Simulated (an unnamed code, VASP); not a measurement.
**Two plane-wave programs on HfB2**

The input POSCAR:

```
HfB2
1.0
    3.1132700000      0.0117400000      0.0271500000
   -1.5464600000      2.7531700000     -0.0135300000
    0.0300800000      0.0000600000      3.4456400000
Hf B
1 2
Direct
    0.0136900000      0.0382300000      0.0214300000
    0.3287051759      0.6857600899      0.5016439031
    0.6644900000      0.3069900000      0.4705400000
```

Contents of INCAR.step1:

```
PREC = Accurate
ENCUT = 520
ISMEAR = -1
SIGMA = 0.1
LREAL = F
LASPH = T
NELM = 100
NBANDS = 15
GGA = PE
ALGO = Normal
EDIFF = 1E-4
LWAVE = T
LCHARG = F
```

The input INCAR.step2:

```
PREC = Accurate
ENCUT = 520
EDIFF = 1E-7
ISMEAR = -1
SIGMA = 0.1
LREAL = F
LASPH = T
NELM = 100
ALGO = Normal
ISIF = 2
LWAVE = F
LCHARG = F
METAGGA = R2SCAN
LMIXTAU = T
NBANDS = 15
ISTART = 1
```

The input KPOINTS:

```
Automatic mesh
0
Gamma
  7 7 6
```

Input for the unnamed code:

```yaml
crystal:
  lattice:
    - [3.11327, 0.01174, 0.02715]
    - [-1.54646, 2.75317, -0.01353]
    - [0.03008, 6.0e-05, 3.44564]
  atoms:
    - { symbol: Hf, position: [0.01369, 0.03823, 0.02143] }
    - { symbol: B, position: [0.3287051758996957, 0.6857600899329693, 0.5016439030749342] }
    - { symbol: B, position: [0.66449, 0.30699, 0.47054] }
basis:
  ecutwfc: 650.0
  xc_grid: 2
kpoints:
  mp_grid:
    grid: [7, 7, 6]
hamiltonian:
  xc: r2scan
scf:
  convergence:
    dr2_threshold: 1.0e-09
  occupations:
    method: fermi_dirac
    width: 0.1
output:
  forces: true
  stress: true
```

Alike in both runs: task single point; functional r2SCAN; k mesh 7 × 7 × 6; occupations fermi-dirac, width 0.1 eV; no spin polarisation.

|  | VASP | unnamed code |
| --- | --- | --- |
| version | VASP 6.6.1 | unnamed code |
| potentials or method | VASP PAW PBE potentials, release 64 (Hf_pv, B), cutoff 520 eV | plane waves, PAW |
| valence electrons in the cell | 16 | 32 |

The unnamed code gave:

- pressure (GPa): 5.2
- traceless stress, the component that is largest in VASP (GPa): -9.37
- rms of the force components (eV/Å): 1.435

**Question.** Which values does VASP return?

**Answer.** Pressure (GPa): 4.7; traceless stress, the component that is largest in VASP (GPa): -9.43; rms of the force components (eV/Å): 1.440.

VASP's potentials were made for PBE, not for r2SCAN. Atom by atom the forces differ by 0.010 eV/Å (rms over components). With one functional, cell and mesh, what is left measures potentials, basis and numerics. VASP's potentials hold 16 valence electrons a cell and the unnamed code's 32, so a difference there can come from the potentials and not from the codes. The unnamed code's warnings: stress scf threshold loose.

Neither program's run includes spin-orbit coupling.
